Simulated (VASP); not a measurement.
Set up this calculation in VASP 6.6.1, as the native input.

```
Task                   : electric field gradients
Functional             : r2SCAN
Potentials or basis    : VASP PAW PBE potentials, release 64 (Ru_pv)
Cutoff                 : 440 eV
k mesh                 : 14 × 14 × 8
Occupations            : fermi-dirac, width 0.05 eV
Spin                   : no spin polarisation
Dipole correction      : no
Further INCAR settings : ALGO = Normal; EDIFF = 1e-08; NBANDS = 21
```

Ru:

```
Ru
1.0
     2.70580    0.00000    0.00000
    -1.35290    2.34329    0.00000
     0.00000    0.00000    4.28190
Ru
2
Direct
  0.33333 0.66667 0.25000
  0.66667 0.33333 0.75000
```

The input as run:

POSCAR

```
Ru
1.0
    2.7058000000      0.0000000000      0.0000000000
   -1.3529000000      2.3432915376      0.0000000000
    0.0000000000      0.0000000000      4.2819000000
Ru
2
Direct
    0.3333333333      0.6666666667      0.2500000000
    0.6666666667      0.3333333333      0.7500000000
```

INCAR.step1

```
SYSTEM = Ru
  PREC = Accurate
  ENCUT = 440
  ISMEAR = -1
  SIGMA = 0.05
  LREAL = .FALSE.
  LASPH = .TRUE.
  NELM = 120
  NBANDS = 21
  GGA = PE
  ALGO = Normal
  EDIFF = 1E-5
  LWAVE = .TRUE.
  LCHARG = .FALSE.
  GGA_COMPAT = .FALSE.
```

INCAR.step2

```
SYSTEM = Ru
  PREC = Accurate
  ENCUT = 440
  EDIFF = 1E-8
  ISMEAR = -1
  SIGMA = 0.05
  LREAL = .FALSE.
  LASPH = .TRUE.
  NELM = 120
  ALGO = Normal
  ISIF = 2
  LWAVE = .FALSE.
  LCHARG = .FALSE.
  METAGGA = R2SCAN
  LMIXTAU = .TRUE.
  LEFG = .TRUE.
  NBANDS = 21
  ISTART = 1
  GGA_COMPAT = .FALSE.
```

KPOINTS

```
regular mesh
0
G
  14 14 8
  0 0 0
```

Potentials or basis: VASP PAW PBE potentials, release 64 (Ru_pv).

Run with:

```sh
$ cat potpaw_PBE.64/Ru_pv/POTCAR > POTCAR
$ cp INCAR.step1 INCAR
$ mpirun -np 1 vasp_std > vasp.out
$ cp INCAR.step2 INCAR
$ mpirun -np 1 vasp_std > vasp.out
```

It gave:

The pressure is -0.7 GPa. The band gap on the k mesh is zero (bands 14 and 15 overlap by 3.27 eV) and the largest electric field gradient by atom is Ru -12.7 V/Å².

Caveat: an empty level that is flat over the whole mesh can mark a ghost state of the potentials, or a narrow d or f band; without QUAD_EFG the Cq values of the log hold for a quadrupole moment of 1 mb, not for the nuclei; the PAW data sets were made with another functional, which shifts forces and pressure a little.

It took 4 min on 1 thread of Intel Xeon 8481C (shared host), peak memory 0.17 GiB.
